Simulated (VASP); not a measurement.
# TiBr in VASP: further runs, part 2 of 2

VASP 6.6.1. The steps go on from the part before.

## 5. Single point, PBE, collinear spin

This run uses another cell than the first one, of 17.58 Å³/atom.

INCAR reads:

```
SYSTEM = TiBr
ALGO = Normal
EDIFF = 1E-7
ENCUT = 520
GGA = PE
ISIF = 2
ISMEAR = 0
ISPIN = 2
LASPH = .TRUE.
LCHARG = .FALSE.
LMAXMIX = 4
LORBIT = 11
LREAL = .FALSE.
LWAVE = .FALSE.
MAGMOM = 0.77 0
NBANDS = 20
NELM = 150
PREC = Accurate
SIGMA = 0.1
```

KPOINTS reads:

```
k-points
0
G
  16 16 16
  0 0 0
```

POSCAR reads:

```
TiBr
1.0
    3.2760655374      0.0000000000      0.0000000000
    0.0000000000      3.2760655374      0.0000000000
    0.0000000000      0.0000000000      3.2760655374
Ti Br
1 1
Direct
    0.0000000000      0.0000000000      0.0000000000
    0.5000000000      0.5000000000      0.5000000000
```

Potentials or basis: VASP PAW PBE potentials, release 64 (Ti_sv, Br).

Launch:

```bash
$ cat potpaw_PBE.64/Ti_sv/POTCAR potpaw_PBE.64/Br/POTCAR > POTCAR
$ mpirun -np 1 vasp_std > vasp.out
```

OUTCAR:

```text
SYSTEM = TiBr
   EDIFF = 1E-7
   ENCUT = 520
   GGA = PE
   ISIF = 2
   ISMEAR = 0
   ISPIN = 2
   LASPH = .TRUE.
   LORBIT = 11
   LREAL = .FALSE.
   NELM = 150
   PREC = Accurate

 ion  position               nearest neighbor table
   1  0.000  0.000  0.000-   2 2.84   2 2.84   2 2.84   2 2.84   2 2.84   2 2.84   2 2.84   2 2.84

   2  0.500  0.500  0.500-   1 2.84   1 2.84   1 2.84   1 2.84   1 2.84   1 2.84   1 2.84   1 2.84

  LATTYP: Found a simple cubic cell.
 ALAT       =     3.2760655374

  Lattice vectors:

 A1 = (   3.2760655374,   0.0000000000,   0.0000000000)
 A2 = (   0.0000000000,   3.2760655374,   0.0000000000)
 A3 = (   0.0000000000,   0.0000000000,   3.2760655374)

Analysis of symmetry for initial positions (statically):
=====================================================================
 Subroutine PRICEL returns:
 Original cell was already a primitive cell.

 Routine SETGRP: Setting up the symmetry group for a
 simple cubic supercell.

 Subroutine GETGRP returns: Found 48 space group operations
 (whereof 48 operations were pure point group operations)
 out of a pool of 48 trial point group operations.

The static configuration has the point symmetry O_h .

Analysis of symmetry for dynamics (positions and initial velocities):
=====================================================================
 Subroutine PRICEL returns:
 Original cell was already a primitive cell.

 Routine SETGRP: Setting up the symmetry group for a
 simple cubic supercell.

 Subroutine GETGRP returns: Found 48 space group operations
 (whereof 48 operations were pure point group operations)
 out of a pool of 48 trial point group operations.

The dynamic configuration has the point symmetry O_h .

Analysis of structural, dynamic, and magnetic symmetry:
=====================================================================
 Subroutine PRICEL returns:
 Original cell was already a primitive cell.

[... 149 lines left out ...]
  ext. energy  EPLUGINS =         0.00000000
  ---------------------------------------------------
  free energy    TOTEN  =        -9.51865737 eV

  energy without entropy =       -9.50523940  energy(sigma->0) =       -9.51194839

 E-fermi :   9.4883     XC(G=0): -11.3001

 val. band max:        9.4848351693   @ k =   0.4375   0.2500   0.2500
 cond. band min:       9.4889163400   @ k =   0.0625   0.0000   0.0000
 fundamental gap:      0.0040811706
 Fermi energy:         9.4883215889

 spin component 1

 k-point     1 :       0.0000    0.0000    0.0000
  band No.  band energies     occupation
      1     -48.1098      1.00000
      2     -24.3791      1.00000
      3     -24.3791      1.00000
      4     -24.3791      1.00000
      5      -9.7468      1.00000
      6       4.6666      1.00000
[... 541 lines left out ...]
     19      22.3805      0.00000
     20      23.4129      0.00000

 [... further k-points ...]

 spin component 2

 k-point     1 :       0.0000    0.0000    0.0000
  band No.  band energies     occupation
      1     -47.4752      1.00000
      2     -23.7402      1.00000
      3     -23.7402      1.00000
      4     -23.7402      1.00000
      5      -9.7119      1.00000
      6       4.7235      1.00000
[... 541 lines left out ...]
     19      22.5773      0.00000
     20      23.7245      0.00000

 [... further k-points ...]

------------------------ aborting loop because EDIFF is reached ----------------------------------------

  FORCE on cell =-STRESS in cart. coord.  units (eV):
  Direction    XX          YY          ZZ          XY          YZ          ZX
  --------------------------------------------------------------------------------------
  -------------------------------------------------------------------------------------
  Total        0.0165696      0.0165696      0.0165696      0.0000000      0.0000000      0.0000000
  in kB        0.7550328      0.7550328      0.7550328      0.0000000      0.0000000      0.0000000
  external PRESSURE =       0.7550328 kB  Pullay stress =       0.0000000 kB

 VOLUME and BASIS-vectors are now :
 -----------------------------------------------------------------------------
  energy-cutoff  :      520.00
  volume of cell :       35.16
      direct lattice vectors                 reciprocal lattice vectors
     3.276065537  0.000000000  0.000000000     0.305244199  0.000000000  0.000000000
     0.000000000  3.276065537  0.000000000     0.000000000  0.305244199  0.000000000
     0.000000000  0.000000000  3.276065537     0.000000000  0.000000000  0.305244199

 POSITION                                       TOTAL-FORCE (eV/Angst)
 -----------------------------------------------------------------------------------
      0.00000      0.00000      0.00000         0.000000      0.000000      0.000000
      1.63803      1.63803      1.63803         0.000000      0.000000      0.000000
 -----------------------------------------------------------------------------------
    total drift:                                0.000000      0.000000     -0.000000

  FREE ENERGIE OF THE ION-ELECTRON SYSTEM (eV)
  ---------------------------------------------------
  free  energy   TOTEN  =        -9.5186573744 eV

  energy  without entropy=       -9.5052394018  energy(sigma->0) =       -9.51194839

 total charge

# of ion       s       p       d       tot
------------------------------------------
    1        2.124   6.041   2.080  10.245
    2        1.609   3.182   0.108   4.899
--------------------------------------------------
tot          3.733   9.223   2.189  15.144

 magnetization (x)

# of ion       s       p       d       tot
------------------------------------------
    1        0.009   0.015   0.632   0.656
    2        0.004  -0.036   0.027  -0.005
--------------------------------------------------
tot          0.013  -0.022   0.660   0.651
```

Run time: 50 s. Hardware: 1 thread of Intel Xeon 6975P-C (Granite Rapids), shared host; peak memory 0.28 GiB.

What came out:

```
Free energy                                           : -9.5187 eV
Pressure                                              : 0.1 GPa
Net moment                                            : 0.87 μB per cell
Site moments                                          : Ti +0.66; Br -0.01 μB
Valence electrons inside the program's atomic spheres : Ti 10.24; Br 4.90
```

Levels at points of the mesh, in eV from the Fermi level:
Spin up:
| k point | band 6 | band 7 | band 8 | band 9 | band 10 | band 11 | band 12 | band 13 | band 14 | band 15 |
| --- | --- | --- | --- | --- | --- | --- | --- | --- | --- | --- |
| (0.00, 0.00, 0.00) | -4.82 | -4.82 | -4.82 | -2.21 | -2.21 | -0.23 | 0.76 | 0.76 | 0.76 | 6.84 |
| (0.50, 0.00, 0.00) | -9.50 | -4.99 | -4.99 | -1.30 | 0.98 | 1.34 | 1.79 | 1.79 | 2.64 | 4.64 |
| (0.50, 0.50, 0.00) | -8.04 | -8.04 | -3.78 | -2.46 | -0.30 | -0.30 | -0.28 | 1.77 | 3.18 | 7.88 |
| (0.50, 0.50, 0.50) | -8.08 | -8.08 | -8.08 | 1.26 | 1.26 | 1.26 | 1.83 | 1.83 | 2.23 | 2.23 |
Spin down:
| k point | band 6 | band 7 | band 8 | band 9 | band 10 | band 11 | band 12 | band 13 |
| --- | --- | --- | --- | --- | --- | --- | --- | --- |
| (0.00, 0.00, 0.00) | -4.76 | -4.76 | -4.76 | -1.84 | -1.84 | 0.14 | 1.52 | 1.52 |
| (0.50, 0.00, 0.00) | -9.34 | -4.86 | -4.86 | -0.88 | 1.75 | 1.76 | 2.43 | 2.43 |
| (0.50, 0.50, 0.00) | -7.95 | -7.95 | -3.76 | -2.06 | 0.34 | 0.39 | 0.39 | 2.24 |
| (0.50, 0.50, 0.50) | -7.94 | -7.94 | -7.94 | 1.59 | 1.59 | 1.59 | 2.29 | 2.29 |

Caveat: semilocal functionals often make such compounds metallic where correlation or magnetic order opens a gap, which also shifts bond lengths.

## 6. The runs side by side

| task | cell | k mesh | cutoff (eV) | gap on the mesh (eV) | pressure (GPa) | moment (μB) |
| --- | --- | --- | --- | --- | --- | --- |
| single point | a = 3.273 Å, 2 atoms | 6 × 6 × 6 | 520 | none | 0.4 | 0.93 |
| single point | a = 3.298, b = 3.298, c = 3.264 Å, 2 atoms | 4 × 4 × 6 | 520 | none | -0.1 | 0.82 |
| relaxation of cell and atoms | relaxed from a = 3.287 Å, 2 atoms | 6 × 6 × 6 | 600 | none | 0.1 | 0.94 |
| single point | a = 3.276 Å, 2 atoms | 16 × 16 × 16 | 520 | none | 0.1 | 0.87 |

Alike in all rows: level PBE; potentials or basis VASP PAW PBE potentials, release 64 (Ti_sv, Br); spin collinear; smearing gaussian 0.1 eV.

Caveats: some runs use coarse meshes; semilocal functionals often make such compounds metallic where correlation or magnetic order opens a gap, which also shifts bond lengths.

Total energies depend on the potentials used, so only differences within one code and one set of settings carry meaning.

The gap in the log of VASP goes by the Fermi energy; the results here count the filled bands.